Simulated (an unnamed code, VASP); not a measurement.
**One calculation of Ti, two programs**

```
CELL_PARAMETERS angstrom
4.56873 0.00000 0.00000
-2.28437 3.95664 0.00000
0.00000 0.00000 2.82494
ATOMIC_POSITIONS crystal
Ti 0.00000 0.00000 0.00000
Ti 0.33333 0.66667 0.50000
Ti 0.66667 0.33333 0.50000
```

Alike in both runs: task relaxation of cell and atoms; functional r2SCAN; k mesh 12 × 12 × 14; occupations fermi-dirac, width 0.15 eV; no spin polarisation.

|  | VASP | unnamed code |
| --- | --- | --- |
| version | VASP 6.6.1 | unnamed code |
| potentials or method | VASP PAW PBE potentials, release 64 (Ti_sv) | scalar-relativistic, plane waves, PAW |
| plane-wave cutoff (eV) | 600 | 500 |
| valence electrons in the cell | 36 | 36 |

```csv
,VASP,unnamed code,unnamed code less VASP
"gap on the k mesh at the Fermi level, each at its own relaxed structure (eV)",none,none,-
relaxed volume (Å³/atom),17.12,17.06,-0.062
relaxed length of the cell vector where the two differ most in proportion (Å),4.580,4.574,-0.0063
```

VASP's potentials were made for PBE, not for r2SCAN. A gap of «none» marks a metal or a gap that the smearing closes.

Run times:

|  | VASP | unnamed code |
| --- | --- | --- |
| wall time | not given | 18 s |
| run on | 1 core | 4 threads |
| processor | virtual AMD Turin | Intel Xeon Platinum 8488C (Sapphire Rapids) |
| launch command | `mpirun -np 1 vasp_std > vasp.out` | `dft run input.yaml --threads 4 --pin off --max-ram 10240MiB --backend cpu --events-out ev --progress --plain --runs-dir out` |

Each time is that of a single run on a shared host, so it is rough. The unnamed code's time covers its whole relaxation, of 4 steps. The unnamed code was a development build.
